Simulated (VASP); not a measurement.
# H7C16N in VASP: relaxation of the atoms with PBE

Aim: the relaxation of the atoms of H7C16N with PBE.

All numbers are computed with VASP 6.6.1; they aren't measurements. Logs are shortened: lines on timing, memory, paths and dates and some standing lists are left out, and cuts for length are marked.

## (1) The cell of the first run

The cell holds a slab with vacuum, 24 atoms: a = 5.049 Å, b = 5.049 Å, c = 16.676 Å, α = 90.00°, β = 90.00°, γ = 60.00°.

## (2) Relaxation of the atoms, PBE

Contents of INCAR:

```
  PREC = Accurate
  ENCUT = 520
  EDIFF = 1E-7
  ISMEAR = 0
  SIGMA = 0.02
  LREAL = False
  LASPH = True
  NELM = 120
  ALGO = Normal
  ISIF = 2
  LWAVE = False
  LCHARG = False
  GGA = PE
  IBRION = 2
  NSW = 80
  EDIFFG = -0.03
  GGA_COMPAT = False
  NELMIN = 4
  NELMDL = -8
```

Contents of KPOINTS:

```
regular mesh
0
Gamma
  3 3 1
```

Contents of POSCAR:

```
H7C16N
1.0
    5.0487420000      0.0000000000      0.0000000000
    2.5243710000      4.3723390000      0.0000000000
    0.0000000000      0.0000000000     16.6764260000
H C N
7 16 1
Selective dynamics
Direct
    0.1666667000      0.1666667000      0.0599649000  F F F
    0.6666667000      0.1666667000      0.0599649000  F F F
    0.1666667000      0.6666667000      0.0599649000  F F F
    0.6666667000      0.6666667000      0.0599649000  F F F
    0.3793820000      0.2163706000      0.3925557000  T T T
    0.4173614000     -0.1230154000      0.3925557000  T T T
    0.7181065000     -0.0859763000      0.3925557000  T T T
    0.1666667000      0.1666667000      0.1259263000  F F F
    0.6666667000      0.1666667000      0.1259263000  F F F
    0.1666667000      0.6666667000      0.1259263000  F F F
    0.6666667000      0.6666667000      0.1259263000  F F F
   -0.1666667000      0.3333333000      0.1568253000  F F F
    0.3333333000      0.3333333000      0.1568253000  F F F
   -0.1666667000      0.8333333000      0.1568253000  F F F
    0.3333333000      0.8333333000      0.1568253000  F F F
   -0.1666667000      0.3333333000      0.2495223000  T T T
    0.3333333000      0.3333333000      0.2495223000  T T T
   -0.1666667000      0.8333333000      0.2495223000  T T T
    0.3333333000      0.8333333000      0.2495223000  T T T
    0.0000000000      0.0000000000      0.2804213000  T T T
    0.5000000000      0.0000000000      0.2804213000  T T T
    0.0000000000      0.5000000000      0.2804213000  T T T
    0.5000000000      0.5000000000      0.2804213000  T T T
    0.5049500000      0.0024596000      0.3697690000  T T T
```

Potentials or basis: VASP PAW PBE potentials, release 64 (H, C, N).

On the command line:

```console
$ cat potpaw_PBE.64/H/POTCAR potpaw_PBE.64/C/POTCAR potpaw_PBE.64/N/POTCAR > POTCAR
$ mpirun -np 1 vasp_std > vasp.out
```

OUTCAR:

```text
PREC = Accurate
   ENCUT = 520
   EDIFF = 1E-7
   ISMEAR = 0
   LREAL = False
   LASPH = True
   NELM = 120
   ISIF = 2
   GGA = PE
   IBRION = 2
   NSW = 80
   EDIFFG = -0.03
   NELMIN = 4
   NELMDL = -8

 ion  position               nearest neighbor table
   1  0.167  0.167  0.060-   8 1.10
   2  0.667  0.167  0.060-   9 1.10
   3  0.167  0.667  0.060-  10 1.10
   4  0.667  0.667  0.060-  11 1.10
   5  0.379  0.216  0.393-  24 1.01
   6  0.417  0.877  0.393-  24 1.01
   7  0.718  0.914  0.393-  24 1.01
   8  0.167  0.167  0.126-   1 1.10  13 1.55  12 1.55  15 1.55
   9  0.667  0.167  0.126-   2 1.10  12 1.55  13 1.55  14 1.55
  10  0.167  0.667  0.126-   3 1.10  15 1.55  14 1.55  13 1.55
  11  0.667  0.667  0.126-   4 1.10  14 1.55  15 1.55  12 1.55
  12  0.833  0.333  0.157-   9 1.55  16 1.55   8 1.55  11 1.55
  13  0.333  0.333  0.157-   8 1.55  17 1.55   9 1.55  10 1.55
  14  0.833  0.833  0.157-  11 1.55  18 1.55  10 1.55   9 1.55
  15  0.333  0.833  0.157-  10 1.55  19 1.55  11 1.55   8 1.55
  16  0.833  0.333  0.250-  12 1.55  23 1.55  20 1.55  22 1.55
  17  0.333  0.333  0.250-  13 1.55  22 1.55  21 1.55  23 1.55
  18  0.833  0.833  0.250-  14 1.55  21 1.55  22 1.55  20 1.55
  19  0.333  0.833  0.250-  15 1.55  20 1.55  23 1.55  21 1.55
  20  0.000  0.000  0.280-  19 1.55  16 1.55  18 1.55
  21  0.500  0.000  0.280-  24 1.49  18 1.55  17 1.55  19 1.55
  22  0.000  0.500  0.280-  17 1.55  18 1.55  16 1.55
  23  0.500  0.500  0.280-  16 1.55  19 1.55  17 1.55
  24  0.505  0.002  0.370-   7 1.01   6 1.01   5 1.01  21 1.49

  LATTYP: Found a hexagonal cell.
 ALAT       =     5.0487421480
 C/A-ratio  =     3.3030853055

  Lattice vectors:

 A1 = (  -2.5243710000,  -4.3723390000,   0.0000000000)
 A2 = (   5.0487420000,   0.0000000000,   0.0000000000)
 A3 = (   0.0000000000,   0.0000000000,  16.6764260000)

Analysis of symmetry for initial positions (statically):
=====================================================================
 Subroutine PRICEL returns:
 Original cell was already a primitive cell.

 Routine SETGRP: Setting up the symmetry group for a
 hexagonal supercell.

 Subroutine GETGRP returns: Found  1 space group operations
 (whereof  1 operations were pure point group operations)
 out of a pool of 24 trial point group operations.

The static configuration has the point symmetry C_1 .

Analysis of symmetry for dynamics (positions and initial velocities):
=====================================================================
 Subroutine PRICEL returns:
 Original cell was already a primitive cell.

 Routine SETGRP: Setting up the symmetry group for a
 hexagonal supercell.

 Subroutine GETGRP returns: Found  1 space group operations
 (whereof  1 operations were pure point group operations)
 out of a pool of 24 trial point group operations.

The dynamic configuration has the point symmetry C_1 .

Analysis of constrained symmetry for selective dynamics:
=====================================================================
 Subroutine PRICEL returns:
 Original cell was already a primitive cell.

 Routine SETGRP: Setting up the symmetry group for a
 hexagonal supercell.

 Subroutine GETGRP returns: Found  1 space group operations
 (whereof  1 operations were pure point group operations)
 out of a pool of 24 trial point group operations.

The constrained configuration has the point symmetry C_1 .

 Subroutine INISYM returns: Found  1 space group operations
 (whereof  1 operations are pure point group operations),
 and found     1 'primitive' translations

----------------------------------------------------------------------------------------

                                     Primitive cell

  volume of cell :     368.1290

  direct lattice vectors                    reciprocal lattice vectors
     5.048742000  0.000000000  0.000000000     0.198069143 -0.114355268  0.000000000
     2.524371000  4.372339000  0.000000000     0.000000000  0.228710537  0.000000000
     0.000000000  0.000000000 16.676426000     0.000000000  0.000000000  0.059964887

  length of vectors
     5.048742000  5.048742148 16.676426000     0.228710544  0.228710537  0.059964887

[... 67 lines left out ...]

  Length of vectors
     0.076236848  0.076236846  0.059964887

  Shift w.r.t. Gamma in fractional coordinates (k-lattice)
     0.000000000  0.000000000  0.000000000

 Subroutine IBZKPT returns following result:
 ===========================================

 Found      5 irreducible k-points:

 Following reciprocal coordinates:
            Coordinates               Weight
  0.000000  0.000000  0.000000      1.000000
  0.333333  0.000000  0.000000      2.000000
  0.333333  0.333333  0.000000      2.000000
  0.000000  0.333333  0.000000      2.000000
 -0.333333  0.333333  0.000000      2.000000
   k-points           NKPTS =      5   k-points in BZ     NKDIM =      5   number of bands    NBANDS=     51
   number of dos      NEDOS =    301   number of ions     NIONS =     24
   total plane-waves  NPLWV = 201600
   dimension x,y,z NGX =    40 NGY =   40 NGZ =  126
   dimension x,y,z NGXF=    80 NGYF=   80 NGZF=  252
   ions per type =               7  16   1
   NGX,Y,Z   is equivalent  to a cutoff of  13.17, 13.17, 12.56 a.u.
   NGXF,Y,Z  is equivalent  to a cutoff of  26.34, 26.34, 25.12 a.u.
 SYSTEM =  unknown system
   PREC   = accura    normal or accurate (medium, high low for compatibility)
   ISTART =      0    job   : 0-new  1-cont  2-samecut
   ICHARG =      2    charge: 1-file 2-atom 10-const
   ISPIN  =      1    spin polarized calculation?
   LNONCOLLINEAR =      F non collinear calculations
   LSORBIT =      F    spin-orbit coupling
   LASPH  =      T    aspherical Exc in radial PAW
   ENCUT  =  520.0 eV  38.22 Ry    6.18 a.u.   9.39  9.39 31.01*2*pi/ulx,y,z
   NELM   =    120;   NELMIN=  4; NELMDL= -8     # of ELM steps
   EDIFF  = 0.1E-06   stopping-criterion for ELM
   LREAL  =      F    real-space projection
   EDIFFG = -.3E-01   stopping-criterion for IOM
   NSW    =     80    number of steps for IOM
   IBRION =      2    ionic relax: 0-MD 1-quasi-New 2-CG
   NFREE  =      1    steps in history (QN), initial steepest desc. (CG)
   ISIF   =      2    stress and relaxation
   ISYM   =      2    0-nonsym 1-usesym 2-fastsym
   POTIM  = 0.5000    time-step for ionic-motion
   TEBEG  =    0.0;   TEEND  =   0.0 temperature during run
   PSTRESS=    0.0 pullay stress
   NELECT =      76.0000    total number of electrons
   NUPDOWN=      -1.0000    fix difference up-down
   EMIN   =  10.00;   EMAX   =-10.00  energy-range for DOS
   EFERMI =   0.00;   METHOD = LEGACY
   ISMEAR =     0;   SIGMA  =   0.02  broadening in eV -4-tet -1-fermi 0-gaus
   EFERMI_NEDOS =   21; number of points for ismear=-14 and -15
   IALGO  =     38    algorithm
   IMIX   =      4    mixing-type and parameters
     AMIX     =   0.40;   BMIX     =  1.00
     AMIX_MAG =   1.60;   BMIX_MAG =  1.00
  volume/ion in A,a.u.               =      15.34       103.51
  Fermi-wavevector in a.u.,A,eV,Ry     =   0.967563  1.828429 12.737484  0.936179
  Thomas-Fermi vector in A             =   2.097459
   LORBIT       =      0    0 simple, 1 ext, 2 COOP (PROOUT), +10 PAW based schemes
   GGA     = PE    functional components
   LHFCALC =     F    Hartree Fock is set to
   AEXX    =    0.0000 exact exchange contribution
   IVDW    =     0    specifies the selected vdW correction
   LEPSILON=     F    determine dielectric tensor
   LRPA    =     F    only Hartree local field effects (RPA)
 conjugate gradient relaxation of ions
 non-spin polarized calculation
 Gauss-broadening in eV      SIGMA  =   0.02
  energy-cutoff  :      520.00
  volume of cell :      368.13
 maximum number of plane-waves:      9916
 NGX is ok and might be reduce to    40

--------------------------------------- Ionic step        1  -------------------------------------------

 number of electron      76.0000000 magnetization

 Free energy of the ion-electron system (eV)
  ---------------------------------------------------
  ext. energy  EPLUGINS =         0.00000000
  ---------------------------------------------------
  free energy    TOTEN  =      -172.62967579 eV

  energy without entropy =     -172.61470921  energy(sigma->0) =     -172.62219250

------------------------ aborting loop because EDIFF is reached ----------------------------------------

  FORCE on cell =-STRESS in cart. coord.  units (eV):
  Direction    XX          YY          ZZ          XY          YZ          ZX
  --------------------------------------------------------------------------------------
  -------------------------------------------------------------------------------------
  Total        1.2570897      1.2251637     -3.2895512     -0.1469254     -0.1385051     -0.2909815
  in kB        5.4711279      5.3321790    -14.3168423     -0.6394514     -0.6028041     -1.2664147
  external PRESSURE =      -1.1711784 kB  Pullay stress =       0.0000000 kB
[... 155 lines left out ...]
  FREE ENERGIE OF THE ION-ELECTRON SYSTEM (eV)
  ---------------------------------------------------
  free  energy   TOTEN  =      -173.3732516850 eV

  energy  without entropy=     -173.3681475857  energy(sigma->0) =     -173.37069964

[... ionic steps 4 to 19 ...]

--------------------------------------- Ionic step       20  -------------------------------------------

 number of electron      76.0000000 magnetization

------------------------ aborting loop because EDIFF is reached ----------------------------------------
[... 111 lines left out ...]
--------------------------------------- Ionic step       22  -------------------------------------------

 number of electron      76.0000001 magnetization

 Free energy of the ion-electron system (eV)
  ---------------------------------------------------
  ext. energy  EPLUGINS =         0.00000000
  ---------------------------------------------------
  free energy    TOTEN  =      -173.61164487 eV

  energy without entropy =     -173.60696651  energy(sigma->0) =     -173.60930569

 E-fermi :   0.9400     XC(G=0):  -5.2803

 val. band max:        0.9279606488   @ k =   0.3333   0.0000   0.0000
 cond. band min:       1.2376226446   @ k =   0.3333   0.0000   0.0000
 fundamental gap:      0.3096619959
 Fermi energy:         0.9399993151

 k-point     1 :       0.0000    0.0000    0.0000
  band No.  band energies     occupation
      1     -20.5125      2.00000
      2     -19.3424      2.00000
      3     -16.7491      2.00000
      4     -14.5630      2.00000
      5     -14.5585      2.00000
      6     -14.3565      2.00000
[... 254 lines left out ...]
     49       6.8368      0.00000
     50       6.9928      0.00000
 [bands above 50 left out]

------------------------ aborting loop because EDIFF is reached ----------------------------------------

  FORCE on cell =-STRESS in cart. coord.  units (eV):
  Direction    XX          YY          ZZ          XY          YZ          ZX
  --------------------------------------------------------------------------------------
  -------------------------------------------------------------------------------------
  Total       -0.3214205     -0.2373909     -2.0853645     -0.0854121     -0.0582032     -0.1122978
  in kB       -1.3988920     -1.0331767     -9.0759598     -0.3717322     -0.2533129     -0.4887444
  external PRESSURE =      -3.8360095 kB  Pullay stress =       0.0000000 kB
[... 39 lines left out ...]
  FREE ENERGIE OF THE ION-ELECTRON SYSTEM (eV)
  ---------------------------------------------------
  free  energy   TOTEN  =      -173.6116448728 eV

  energy  without entropy=     -173.6069665069  energy(sigma->0) =     -173.60930569

 reached required accuracy - stopping structural energy minimisation
```

It took 32 min on 1 thread of Oxide Virtual Turin-like, shared host; peak memory 0.5 GiB.

Results:

```yaml
Free_energy: -173.6116 eV
Energy_gained_by_relaxing: 40.9 meV/atom
Ionic_steps: 22
Band_gap_on_the_k_mesh: zero (bands 38 and 39 overlap by 0.14 eV)
```

Step by step:
```
step  energy change (eV)  largest force on free atoms (eV/Å)  pressure (GPa)
   1              0.0000                              3.5724           -0.12
   2             -0.3196                              3.1859           -0.03
   3             -0.7436                              1.5517           -0.21
   4             -0.8997                              0.7535           -0.30
   5             -0.9053                              0.7286           -0.29
   6             -0.9189                              0.9371           -0.68
   7             -0.9366                              0.4422           -0.52
   8             -0.9524                              0.4798           -0.66
   9             -0.9525                              0.5594           -0.67
  10             -0.9631                              0.2453           -0.71
  11             -0.9645                              0.3154           -0.72
  12             -0.9720                              0.1661           -0.66
  13             -0.9741                              0.2017           -0.61
  14             -0.9769                              0.1117           -0.58
  15             -0.9771                              0.1233           -0.56
  16             -0.9790                              0.1221           -0.54
  17             -0.9793                              0.1928           -0.53
  18             -0.9806                              0.0877           -0.50
  19             -0.9808                              0.1052           -0.49
  20             -0.9814                              0.0658           -0.45
  21             -0.9816                              0.0828           -0.43
  22             -0.9820                              0.0277           -0.38
```

Final structure:
```
CELL_PARAMETERS angstrom
5.04874 0.00000 0.00000
2.52437 4.37234 0.00000
0.00000 0.00000 16.67643
ATOMIC_POSITIONS crystal
H 0.16667 0.16667 0.05996
H 0.66667 0.16667 0.05996
H 0.16667 0.66667 0.05996
H 0.66667 0.66667 0.05996
H 0.36802 0.22903 0.38660
H 0.41083 0.86655 0.38752
H 0.73084 0.90932 0.38614
C 0.16667 0.16667 0.12593
C 0.66667 0.16667 0.12593
C 0.16667 0.66667 0.12593
C 0.66667 0.66667 0.12593
C 0.83333 0.33333 0.15683
C 0.33333 0.33333 0.15683
C 0.83333 0.83333 0.15683
C 0.33333 0.83333 0.15683
C 0.83377 0.33340 0.26312
C 0.33211 0.33683 0.25052
C 0.83709 0.83155 0.25048
C 0.33180 0.83193 0.25071
C 0.00185 0.99651 0.27737
C 0.50055 0.00021 0.27873
C 0.00252 0.50165 0.27739
C 0.49691 0.50214 0.27714
N 0.50245 0.00125 0.36858
```

Levels at points of the mesh, in eV from the Fermi level:
| k point | band 35 | band 36 | band 37 | band 38 | band 39 | band 40 | band 41 | band 42 |
| --- | --- | --- | --- | --- | --- | --- | --- | --- |
| (0.00, 0.00, 0.00) | -1.32 | -1.31 | -0.41 | -0.16 | -0.15 | 1.51 | 1.92 | 3.31 |

Caveat: the k points lie up to 0.48 Å⁻¹ apart; there is no dipole correction, which matters where the two faces differ.

The gap in the log of VASP goes by the Fermi energy; the results here count the filled bands.